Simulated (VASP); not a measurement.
A run of VASP 6.6.1 is set up as follows.

INCAR

```
  PREC = Accurate
  ENCUT = 520
  EDIFF = 1E-6
  ISMEAR = 0
  SIGMA = 0.1
  LREAL = F
  LASPH = T
  NELM = 150
  ALGO = Normal
  ISIF = 2
  LWAVE = F
  LCHARG = F
  ISPIN = 2
  MAGMOM = 1 1
  LORBIT = 11
  LMAXMIX = 4
  GGA = PE
  NBANDS = 20
```

File KPOINTS:

```
Automatic mesh
0
Gamma
  6 6 4
```

The input POSCAR:

```
Ir
1.0
    2.7470591774      0.0000000000      0.0000000000
   -1.3735295887      2.3790230333      0.0000000000
    0.0000000000      0.0000000000      4.4499370149
Ir
2
Direct
    0.3333333333      0.6666666667      0.2500000000
    0.6666666667      0.3333333333      0.7500000000
```

Potentials or basis: VASP PAW PBE potentials, release 64 (Ir).

Command:

```bash
$ cat potpaw_PBE.64/Ir/POTCAR > POTCAR
$ mpirun -np 1 vasp_std > vasp.out
```

Predict the pressure.

1.0 GPa.

What does it give for the net moment?

0.00 μB per cell.

Estimate the band gap on the k mesh.

zero (filled and empty bands overlap).

Stress tensor (GPa, compression positive):
```
 2.89  0.00  0.00
 0.00  2.89  0.00
 0.00  0.00 -2.86
```

Caveat: the k points lie up to 0.44 Å⁻¹ apart, too coarse for converged energies and pressures of a metal; spin-orbit coupling is left out, which moves the levels of the heavy elements.

Timing: the PBE single point behind this (2 atoms in its input) needed 10 s (wall time) on one MPI rank of Intel Xeon 6975P-C (Granite Rapids). The host was shared with other jobs, which can slow a run.
